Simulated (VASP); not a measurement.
K, 1 atom in the cell. It takes space group Pm-3m (No. 221, cubic). Conventional cell: a = 4.280 Å, b = 4.280 Å, c = 4.280 Å, α = 90.00°, β = 90.00°, γ = 90.00°. Within 5.6 Å of K (site symmetry m-3m) lie 6 K at 4.28 Å. This isn't the form of K at room conditions, which is bcc.

- Program: VASP 6.6.1
- Task: relaxation of cell and atoms
- Functional: PBEsol
- Potentials or basis: VASP PAW PBE potentials, release 64 (K_sv)
- Cutoff: 600 eV
- k mesh: 10 × 10 × 10
- Occupations: methfessel-paxton, width 0.05 eV
- Spin: no spin polarisation
- Dipole correction: no
- Further INCAR settings: ALGO = Normal; EDIFF = 1e-06; IBRION = 2; EDIFFG = -0.02; NSW = 80; ISIF = 3

Potentials or basis: VASP PAW PBE potentials, release 64 (K_sv).

Launch:

```bash
$ cat potpaw_PBE.64/K_sv/POTCAR > POTCAR
$ mpirun -np 1 vasp_std > vasp.out
```

Hardware: 1 thread of AMD EPYC 7R13 Processor (Zen 3), on a shared host.

How long does it take, and how much memory?

Run time: 60 s on 1 thread of AMD EPYC 7R13 Processor (Zen 3), with other jobs on the host, peak memory 0.2 GiB. Counts: scf iterations 25, k points 56, ion steps 3.
